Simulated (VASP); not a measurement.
LiTlS2, 16 atoms in the cell. The typed cell holds 16 atoms: a = 8.141 Å, b = 8.141 Å, c = 5.724 Å, α = 90.00°, β = 90.00°, γ = 90.00°. 

```yaml
Program: VASP 6.6.1
Task: single point
Functional: PBEsol
Potentials_or_basis: VASP PAW PBE potentials, release 64 (Li_sv, S, Tl_d)
Cutoff: 520 eV
k_mesh: 2 × 2 × 2
Occupations: fermi-dirac, width 0.039 eV
Spin: no spin polarisation
Dipole_correction: no
Further_INCAR_settings: LREAL = Auto; ALGO = Normal; EDIFF = 1e-07; NBANDS = 70
```

Potentials or basis: VASP PAW PBE potentials, release 64 (Li_sv, S, Tl_d).

The run is started by

```bash
$ cat potpaw_PBE.64/Li_sv/POTCAR potpaw_PBE.64/S/POTCAR potpaw_PBE.64/Tl_d/POTCAR > POTCAR
$ mpirun -np 1 vasp_std > vasp.out
```

Hardware: 1 thread of Intel(R) Xeon(R) 6975P-C (Granite Rapids), with other jobs on the host.

Question: How long does it take, and how much memory?

Answer: Run time: 4 min on 1 thread of Intel(R) Xeon(R) 6975P-C (Granite Rapids) (shared host), peak memory 0.5 GiB. Counts: scf iterations 16, k points 8.
